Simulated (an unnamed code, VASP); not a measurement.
# KScS2 in VASP and in the unnamed code

```
CELL_PARAMETERS angstrom
4.03526 0.00000 0.00000
0.00000 4.03526 0.00000
0.00000 0.00000 5.39389
ATOMIC_POSITIONS crystal
K 0.00000 0.00000 0.00000
S 0.00000 0.00000 0.50000
S 0.50000 0.50000 0.00000
Sc 0.50000 0.50000 0.50000
```

Change from the starting cell: uniaxial z strain -1.3%.

Alike in both runs: task single point; functional HSE06; k mesh 4 × 4 × 4; occupations fermi-dirac, width 0.02 eV; no spin polarisation.

|  | VASP | unnamed code |
| --- | --- | --- |
| version | VASP 6.6.1 | unnamed code |
| potentials or method | VASP PAW PBE potentials, release 64 (K_sv, S, Sc_sv) | plane waves, PAW |
| plane-wave cutoff (eV) | 520 | 420 |
| valence electrons in the cell | 32 | 32 |

The unnamed code gave:

```
gap on the k mesh at the Fermi level (eV) : 0.95
pressure (GPa)                            : 0.6
```

What did VASP give for the same quantities?

gap on the k mesh at the Fermi level (eV): 0.95; pressure (GPa): 0.9.

With one functional, cell and mesh, what is left measures potentials, basis and numerics. The unnamed code's warnings: stress exchange threshold loose, stress scf threshold loose.

How long it took:

- unnamed code: 27 s of wall time on 4 threads of an Arm Neoverse V2, started by `dft run input.yaml --threads 4 --pin off --max-ram 3686MiB --backend cpu --events-out ev --progress --plain --runs-dir out`.

Each run was timed once on a host shared with other jobs, which can slow it. A time includes anything else that the run computed. The unnamed code was a development build. These times show the scale of the cost.
